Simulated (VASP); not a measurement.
# AlN (P1) in VASP: single point with PBEsol

Aim: the single point of AlN with PBEsol.

Program: VASP 6.6.1. These are calculated values, not measurements. Logs are shortened: lines on timing, memory, paths and dates and some standing lists are left out, and cuts for length are marked.

## (1) The cell of the first run

The typed cell holds 16 atoms: a = 6.180 Å, b = 6.180 Å, c = 6.180 Å, α = 60.00°, β = 60.00°, γ = 60.00°.

## (2) Single point, PBEsol

The input, INCAR:

```
SYSTEM = AlN
PREC = Accurate ; ENCUT = 520
EDIFF = 1E-7 ; ISMEAR = -1
SIGMA = 0.02 ; LREAL = Auto
LASPH = .TRUE. ; NELM = 100
ALGO = Normal ; ISIF = 2
LWAVE = .FALSE. ; LCHARG = .TRUE.
GGA = PS ; LELF = .TRUE.
LVHAR = .TRUE. ; NBANDS = 46
```

The input, KPOINTS:

```
regular mesh
0
G
  4 4 4
  0 0 0
```

The input, POSCAR:

```
AlN
1.0
    0.0000000000      4.3697529710      4.3697529710
    4.3697529710      0.0000000000      4.3697529710
    4.3697529710      4.3697529710      0.0000000000
Al N
8 8
Direct
   -0.0016119904      0.0034958498     -0.0029548581
   -0.0047028974     -0.0022105369      0.5058339715
   -0.0027141122      0.5030098989      0.0015742309
   -0.0031570435      0.5002972741      0.5038395796
    0.5004079211     -0.0001643113     -0.0034178133
    0.5001105359      0.0025849287      0.5001004667
    0.5004739432      0.4971531605      0.0024219905
    0.5026069013      0.4991861129      0.4962253048
    0.3742470137      0.3757516754      0.3811572441
    0.3792752156      0.3707493331      0.8728649023
    0.3829108902      0.8800472305      0.3620975855
    0.3767581396      0.8738869280      0.8743400429
    0.8725770141      0.3809549444      0.3773531389
    0.8740951778      0.3704552662      0.8840087816
    0.8776888592      0.8704962329      0.3703723095
    0.8789881317      0.8712005061      0.8708277162
```

Potentials or basis: VASP PAW PBE potentials, release 64 (Al, N).

The run is started by

```bash
> cat potpaw_PBE.64/Al/POTCAR potpaw_PBE.64/N/POTCAR > POTCAR
> mpirun -np 1 vasp_std > vasp.out
```

OUTCAR:

```text
SYSTEM = AlN
   PREC = Accurate
   ENCUT = 520
   EDIFF = 1E-7
   ISMEAR = -1
   LREAL = Auto
   LASPH = .TRUE.
   NELM = 100
   ISIF = 2
   GGA = PS

 ion  position               nearest neighbor table
   1  0.998  0.003  0.997-  14 1.85  15 1.88  16 1.91  12 1.91   4 3.06   2 3.06   7 3.06   3 3.08
                             6 3.09   5 3.09   5 3.09   6 3.09   3 3.10   7 3.12   2 3.12   4 3.12
   2  0.995  0.998  0.506-  16 1.84  15 1.92  13 1.93  11 1.96   5 3.05   3 3.06   1 3.06   6 3.06
                             8 3.07   4 3.08   4 3.10   8 3.11   6 3.12   1 3.12   3 3.12   5 3.13
   3  0.997  0.503  0.002-  16 1.86  14 1.88  13 1.90  10 1.93   8 3.06   2 3.06   5 3.07   1 3.08
                             4 3.09   7 3.09   4 3.09   7 3.09   1 3.10   5 3.11   2 3.12   8 3.12
   4  0.997  0.500  0.504-  13 1.87  15 1.87   9 1.90  14 1.92   1 3.06   7 3.07   2 3.08   8 3.08
                             3 3.09   6 3.09   6 3.09   3 3.09   8 3.10   2 3.10   7 3.11   1 3.12
   5  0.500  1.000  0.997-  11 1.84  10 1.87  12 1.88  16 1.91   2 3.05   6 3.06   3 3.07   7 3.09
                             8 3.09   1 3.09   1 3.09   8 3.09   7 3.09   3 3.11   6 3.12   2 3.13
   6  0.500  0.003  0.500-   9 1.88  12 1.89  15 1.91  11 1.91   5 3.06   2 3.06   8 3.06   7 3.07
                             1 3.09   4 3.09   4 3.09   1 3.09   7 3.11   8 3.12   2 3.12   5 3.12
   7  0.500  0.497  0.002-  14 1.89  12 1.90  10 1.90   9 1.91   1 3.06   8 3.06   6 3.07   4 3.07
                             3 3.09   5 3.09   5 3.09   3 3.09   4 3.11   6 3.11   8 3.12   1 3.12
   8  0.503  0.499  0.496-   9 1.85  13 1.87  10 1.90  11 1.92   3 3.06   7 3.06   6 3.06   2 3.07
                             4 3.08   5 3.09   5 3.09   4 3.10   2 3.11   6 3.12   7 3.12   3 3.12
   9  0.374  0.376  0.381-   8 1.85   6 1.88   4 1.90   7 1.91
  10  0.379  0.371  0.873-   5 1.87   8 1.90   7 1.90   3 1.93
  11  0.383  0.880  0.362-   5 1.84   6 1.91   8 1.92   2 1.96
  12  0.377  0.874  0.874-   5 1.88   6 1.89   7 1.90   1 1.91
  13  0.873  0.381  0.377-   8 1.87   4 1.87   3 1.90   2 1.93
  14  0.874  0.370  0.884-   1 1.85   3 1.88   7 1.89   4 1.92
  15  0.878  0.870  0.370-   4 1.87   1 1.88   6 1.91   2 1.92
  16  0.879  0.871  0.871-   2 1.84   3 1.86   1 1.91   5 1.91

  LATTYP: Found a face centered cubic cell.
 ALAT       =     8.7395059420

  Lattice vectors:

 A1 = (   0.0000000000,   4.3697529710,   4.3697529710)
 A2 = (   4.3697529710,   0.0000000000,   4.3697529710)
 A3 = (   4.3697529710,   4.3697529710,   0.0000000000)

Analysis of symmetry for initial positions (statically):
=====================================================================
 Subroutine PRICEL returns:
 Original cell was already a primitive cell.

 Routine SETGRP: Setting up the symmetry group for a
 face centered cubic supercell.

 Subroutine GETGRP returns: Found  1 space group operations
 (whereof  1 operations were pure point group operations)
 out of a pool of 48 trial point group operations.

The static configuration has the point symmetry C_1 .

Analysis of symmetry for dynamics (positions and initial velocities):
=====================================================================
 Subroutine PRICEL returns:
 Original cell was already a primitive cell.

 Routine SETGRP: Setting up the symmetry group for a
 face centered cubic supercell.

 Subroutine GETGRP returns: Found  1 space group operations
 (whereof  1 operations were pure point group operations)
 out of a pool of 48 trial point group operations.

The dynamic configuration has the point symmetry C_1 .

 Subroutine INISYM returns: Found  1 space group operations
 (whereof  1 operations are pure point group operations),
 and found     1 'primitive' translations

----------------------------------------------------------------------------------------

                                     Primitive cell

  volume of cell :     166.8786

  direct lattice vectors                    reciprocal lattice vectors
     0.000000000  4.369752971  4.369752971    -0.114422944  0.114422944  0.114422944
     4.369752971  0.000000000  4.369752971     0.114422944 -0.114422944  0.114422944
     4.369752971  4.369752971  0.000000000     0.114422944  0.114422944 -0.114422944

  length of vectors
     6.179763916  6.179763916  6.179763916     0.198186353  0.198186353  0.198186353

  position of ions in fractional coordinates (direct lattice)
     0.998388010  0.003495850  0.997045142
     0.995297103  0.997789463  0.505833972
     0.997285888  0.503009899  0.001574231
     0.996842956  0.500297274  0.503839580
     0.500407921  0.999835689  0.996582187
     0.500110536  0.002584929  0.500100467
[... 8 lines left out ...]
     0.877688859  0.870496233  0.370372309
     0.878988132  0.871200506  0.870827716

  ion indices of the primitive-cell ions
   primitive index   ion index
                 1           1
                 2           2
                 3           3
                 4           4
                 5           5
                 6           6
[... 8 lines left out ...]
                15          15
                16          16

----------------------------------------------------------------------------------------

 KPOINTS: regular mesh

Automatic generation of k-mesh.
 Grid dimensions read from file:
 generate k-points for:    4    4    4

 Generating k-lattice:

  Cartesian coordinates                     Fractional coordinates (reciprocal lattice)
    -0.028605736  0.028605736  0.028605736     0.250000000  0.000000000  0.000000000
     0.028605736 -0.028605736  0.028605736     0.000000000  0.250000000  0.000000000
     0.028605736  0.028605736 -0.028605736     0.000000000  0.000000000  0.250000000

  Length of vectors
     0.049546588  0.049546588  0.049546588

  Shift w.r.t. Gamma in fractional coordinates (k-lattice)
     0.000000000  0.000000000  0.000000000

 Subroutine IBZKPT returns following result:
 ===========================================

 Found     36 irreducible k-points:

 Following reciprocal coordinates:
            Coordinates               Weight
  0.000000  0.000000  0.000000      1.000000
  0.250000  0.000000  0.000000      2.000000
  0.000000  0.250000  0.000000      2.000000
  0.000000  0.000000  0.250000      2.000000
  0.250000  0.250000  0.250000      2.000000
  0.500000  0.000000  0.000000      1.000000
[... 16 lines left out ...]
  0.250000  0.500000  0.500000      2.000000
  0.500000  0.000000  0.250000      2.000000
 [... further k-points ...]
   k-points           NKPTS =     36   k-points in BZ     NKDIM =     36   number of bands    NBANDS=     46
   number of dos      NEDOS =    301   number of ions     NIONS =     16
   total plane-waves  NPLWV = 110592
   dimension x,y,z NGX =    48 NGY =   48 NGZ =   48
   dimension x,y,z NGXF=    96 NGYF=   96 NGZF=   96
   ions per type =               8   8
   NGX,Y,Z   is equivalent  to a cutoff of  12.91, 12.91, 12.91 a.u.
   NGXF,Y,Z  is equivalent  to a cutoff of  25.83, 25.83, 25.83 a.u.
 SYSTEM =  AlN
   PREC   = accura    normal or accurate (medium, high low for compatibility)
   ISTART =      0    job   : 0-new  1-cont  2-samecut
   ICHARG =      2    charge: 1-file 2-atom 10-const
   ISPIN  =      1    spin polarized calculation?
   LNONCOLLINEAR =      F non collinear calculations
   LSORBIT =      F    spin-orbit coupling
   LASPH  =      T    aspherical Exc in radial PAW
   ENCUT  =  520.0 eV  38.22 Ry    6.18 a.u.  11.49 11.49 11.49*2*pi/ulx,y,z
   NELM   =    100;   NELMIN=  2; NELMDL= -5     # of ELM steps
   EDIFF  = 0.1E-06   stopping-criterion for ELM
   LREAL  =      T    real-space projection
   EDIFFG = 0.1E-05   stopping-criterion for IOM
   NSW    =      0    number of steps for IOM
   IBRION =     -1    ionic relax: 0-MD 1-quasi-New 2-CG
   NFREE  =      0    steps in history (QN), initial steepest desc. (CG)
   ISIF   =      2    stress and relaxation
   ISYM   =      2    0-nonsym 1-usesym 2-fastsym
   POTIM  = 0.5000    time-step for ionic-motion
   TEBEG  =    0.0;   TEEND  =   0.0 temperature during run
   PSTRESS=    0.0 pullay stress
   NELECT =      64.0000    total number of electrons
   NUPDOWN=      -1.0000    fix difference up-down
   EMIN   =  10.00;   EMAX   =-10.00  energy-range for DOS
   EFERMI =   0.00;   METHOD = LEGACY
   ISMEAR =    -1;   SIGMA  =   0.02  broadening in eV -4-tet -1-fermi 0-gaus
   EFERMI_NEDOS =   21; number of points for ismear=-14 and -15
   IALGO  =     38    algorithm
   IMIX   =      4    mixing-type and parameters
     AMIX     =   0.40;   BMIX     =  1.00
     AMIX_MAG =   1.60;   BMIX_MAG =  1.00
  volume/ion in A,a.u.               =      10.43        70.38
  Fermi-wavevector in a.u.,A,eV,Ry     =   1.189418  2.247675 19.248377  1.414716
  Thomas-Fermi vector in A             =   2.325526
   LORBIT       =      0    0 simple, 1 ext, 2 COOP (PROOUT), +10 PAW based schemes
   GGA     = PS    functional components
   LHFCALC =     F    Hartree Fock is set to
   AEXX    =    0.0000 exact exchange contribution
   IVDW    =     0    specifies the selected vdW correction
   LEPSILON=     F    determine dielectric tensor
   LRPA    =     F    only Hartree local field effects (RPA)
 non-spin polarized calculation
  energy-cutoff  :      520.00
  volume of cell :      166.88
 maximum number of plane-waves:      4573
 NGX is ok and might be reduce to    48

 number of electron      64.0000000 magnetization

 Free energy of the ion-electron system (eV)
  ---------------------------------------------------
  ext. energy  EPLUGINS =         0.00000000
  ---------------------------------------------------
  free energy    TOTEN  =      -124.71293930 eV

  energy without entropy =     -124.71293930  energy(sigma->0) =     -124.71293930

 E-fermi :   6.3823     XC(G=0): -11.1237

 val. band max:        5.9372225954   @ k =   0.0000   0.0000   0.0000
 cond. band min:       8.9775553210   @ k =   0.0000   0.0000   0.0000
 fundamental gap:      3.0403327256
 Fermi energy:         6.3822866915

 k-point     1 :       0.0000    0.0000    0.0000
  band No.  band energies     occupation
      1      -9.0929      2.00000
      2      -7.1267      2.00000
      3      -7.0055      2.00000
      4      -6.9916      2.00000
      5      -6.9380      2.00000
      6      -6.4315      2.00000
[... 36 lines left out ...]
     43      14.3446      0.00000
     44      15.5116      0.00000

 k-point     2 :       0.2500    0.0000    0.0000
  band No.  band energies     occupation
      1      -8.8655      2.00000
      2      -7.4389      2.00000
      3      -7.0192      2.00000
      4      -6.9348      2.00000
      5      -6.8861      2.00000
      6      -6.5507      2.00000
[... 36 lines left out ...]
     43      14.6271      0.00000
     44      14.9544      0.00000

 k-point     3 :       0.0000    0.2500    0.0000
  band No.  band energies     occupation
      1      -8.8641      2.00000
      2      -7.4447      2.00000
      3      -7.0110      2.00000
      4      -6.9377      2.00000
      5      -6.8856      2.00000
      6      -6.5523      2.00000
[... 976 lines left out ...]
     43      15.4267      0.00000
     44      15.6706      0.00000

 k-point    24 :       0.5000    0.0000    0.2500
  band No.  band energies     occupation
      1      -8.3020      2.00000
      2      -7.7946      2.00000
      3      -7.3353      2.00000
      4      -7.0821      2.00000
      5      -6.9937      2.00000
      6      -6.6478      2.00000
[... 36 lines left out ...]
     43      15.5066      0.00000
     44      15.7145      0.00000

 [... further k-points ...]

 [bands above 44 left out]

------------------------ aborting loop because EDIFF is reached ----------------------------------------

  FORCE on cell =-STRESS in cart. coord.  units (eV):
  Direction    XX          YY          ZZ          XY          YZ          ZX
  --------------------------------------------------------------------------------------
  -------------------------------------------------------------------------------------
  Total        1.3333121      1.5760436      1.5102054      0.5659616     -0.8704037      0.5914641
  in kB       12.8009368     15.1313663     14.4992633      5.4337155     -8.3566201      5.6785611
  external PRESSURE =      14.1438555 kB  Pullay stress =       0.0000000 kB

 VOLUME and BASIS-vectors are now :
 -----------------------------------------------------------------------------
  energy-cutoff  :      520.00
  volume of cell :      166.88
      direct lattice vectors                 reciprocal lattice vectors
     0.000000000  4.369752971  4.369752971    -0.114422944  0.114422944  0.114422944
     4.369752971  0.000000000  4.369752971     0.114422944 -0.114422944  0.114422944
     4.369752971  4.369752971  0.000000000     0.114422944  0.114422944 -0.114422944

 POSITION                                       TOTAL-FORCE (eV/Angst)
 -----------------------------------------------------------------------------------
      4.37212      8.71955      4.37798        -0.404523      0.550159     -0.248875
      6.57046      6.55957      8.70930        -0.874280     -0.386474      1.033109
      2.20491      4.36477      6.55592        -0.470453      0.659049     -0.007707
      4.38783      6.55761      6.54213        -0.027135      0.307028      0.093802
      8.72385      6.54148      6.55569        -0.068738      0.012437      0.165470
      2.19661      4.37068      2.19665        -0.485394     -0.090531     -0.203934
[... 8 lines left out ...]
      5.42229      5.45372      7.63914         0.795912      0.126066      0.212715
      7.61223      7.64626      7.64789         0.614434     -0.005318      0.039346
 -----------------------------------------------------------------------------------
    total drift:                                0.003832     -0.000905      0.001125

  FREE ENERGIE OF THE ION-ELECTRON SYSTEM (eV)
  ---------------------------------------------------
  free  energy   TOTEN  =      -124.7129393039 eV

  energy  without entropy=     -124.7129393039  energy(sigma->0) =     -124.71293930
```

Run time: 18 min. Hardware: 1 thread of AMD EPYC 7R13, shared host; peak memory 0.4 GiB.

Results:

- Free energy: -124.7129 eV
- Pressure: 1.4 GPa
- Largest force: 1.407 eV/Å
- Band gap on the k mesh: 3.04 eV

Forces on the atoms (eV/Å):
```
Al  -0.405  0.550 -0.249
Al  -0.874 -0.386  1.033
Al  -0.470  0.659 -0.008
Al  -0.027  0.307  0.094
Al  -0.069  0.012  0.165
Al  -0.485 -0.091 -0.204
Al   0.129 -0.217 -0.163
Al   0.829  0.011  0.276
N   -0.424 -0.516 -0.177
N    0.535 -0.294  0.154
N    0.790  0.344 -1.011
N   -0.165 -0.202 -0.225
N   -0.724  0.271 -0.338
N   -0.050 -0.570  0.401
N    0.796  0.126  0.213
N    0.614 -0.005  0.039
```

Caveat: the atoms stand as in a frame of molecular dynamics; the PAW data sets were made with another functional, which shifts forces and pressure a little.
